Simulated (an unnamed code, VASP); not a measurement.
Two plane-wave programs on Ga3Sb

```
Ga Sb
1.0
    -2.16630    2.23550    4.78378
     2.17681   -2.15945    4.75405
     2.13162    2.12477   -4.74929
Ga Sb
3 1
Direct
  0.73349 0.24705 0.48655
  0.27834 0.74675 0.53601
  0.52464 0.50643 0.04302
  0.99214 0.02016 0.99531
```

Change from the starting cell: kmesh displaced: [2, 2, 4] Gamma-centred.

Alike in both runs: task single point; functional PBEsol; k mesh 2 × 2 × 4; occupations gaussian, width 0.1 eV; no spin polarisation.

|  | VASP | unnamed code |
| --- | --- | --- |
| version | VASP 6.6.1 | unnamed code |
| potentials or method | VASP PAW PBE potentials, release 64 (Ga_d, Sb), cutoff 520 eV | scalar-relativistic, plane waves, PAW |
| valence electrons in the cell | 44 | 54 |

```csv
,VASP,unnamed code,unnamed code less VASP
gap on the k mesh at the Fermi level (eV),none,none,-
pressure (GPa),-1.5,-1.5,-0.01
"traceless stress, the component that is largest in VASP (GPa)",-5.04,-5.02,+0.024
rms of the force components (eV/Å),0.126,0.125,-0.0008
```

VASP's potentials were made for PBE, not for PBEsol. Atom by atom the forces differ by 0.002 eV/Å (rms over components). A gap of «none» marks a metal or a gap that the smearing closes. VASP's potentials hold 44 valence electrons a cell and the unnamed code's 54, so a difference there can come from the potentials and not from the codes.

The k mesh is coarse, so the values compare programs but aren't converged. Spin-orbit coupling is off throughout.

Cost of the runs:

- unnamed code: 3.2 s of wall time on 1 thread of an Intel Xeon Platinum 8488C (Sapphire Rapids), started by `dft run input.yaml --threads 1 --pin off --max-ram 2560MiB --backend cpu --events-out ev --progress --plain --runs-dir out`.

Each time is that of a single run on a shared host, so it is rough. A run may also have computed things that aren't shown. The unnamed code was a development build.
